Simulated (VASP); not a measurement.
A run of VASP 6.6.1 is set up as follows.

Contents of POSCAR:

```
MgI2
1.0
    4.1400000000      0.0000000000      0.0000000000
    6.2100000000      3.5853451717      0.0000000000
    0.0000000000      0.0000000000     19.4400000000
I Mg
2 1
Direct
    0.0000000000      0.0000000000      0.4115226337
    0.0000000002      0.3333333332      0.5884773663
    0.0000000001      0.6666666666      0.5000000000
```

Contents of INCAR.step1:

```
LDIPOL = True
IDIPOL = 3
DIPOL = 0.5 0.5 0.500
ISMEAR = 0
SIGMA = 0.03
LWAVE = True
LCHARG = True
ISIF = 0
NELM = 100
ALGO = Normal
PREC = Accurate
LASPH = True
LREAL = False
EDIFF = 1E-5
GGA_COMPAT = False
ENCUT = 500
EFERMI = MIDGAP
NELMDL = -8
GGA = PE
```

Contents of INCAR.step2:

```
METAGGA = R2SCAN
LDIPOL = True
IDIPOL = 3
DIPOL = 0.5 0.5 0.500
ISMEAR = 0
SIGMA = 0.03
LWAVE = False
LCHARG = False
ISIF = 0
NELM = 100
ALGO = All
PREC = Accurate
LASPH = True
LREAL = False
EDIFF = 1E-6
GGA_COMPAT = False
ENCUT = 500
EFERMI = MIDGAP
NELMDL = -8
LMIXTAU = True
ISTART = 1
ISEARCH = 1
```

The input KPOINTS:

```
k-points
0
Gamma
  8 8 1
```

Potentials or basis: VASP PAW PBE potentials, release 64 (I, Mg).

The run is started by

```sh
$ cat potpaw_PBE.64/I/POTCAR potpaw_PBE.64/Mg/POTCAR > POTCAR
$ cp INCAR.step1 INCAR
$ mpirun -np 1 vasp_std > vasp.out
$ cp INCAR.step2 INCAR
$ mpirun -np 1 vasp_std > vasp.out
```

(1) Estimate the band gap on the k mesh.

(2) What does it give for the largest force?

Results:

(1) 4.17 eV (least direct gap 4.67 eV).

(2) 0.218 eV/Å.

Caveat: the PAW data sets were made with another functional, which shifts forces and pressure a little; spin-orbit coupling is left out, which moves the levels of the heavy elements.

Cost: the r2SCAN single point behind this (3 atoms in its input) took 4.8 min of wall time on one MPI rank of Intel Xeon Platinum 8559C (Emerald Rapids). The host was shared with other jobs, which can slow a run.
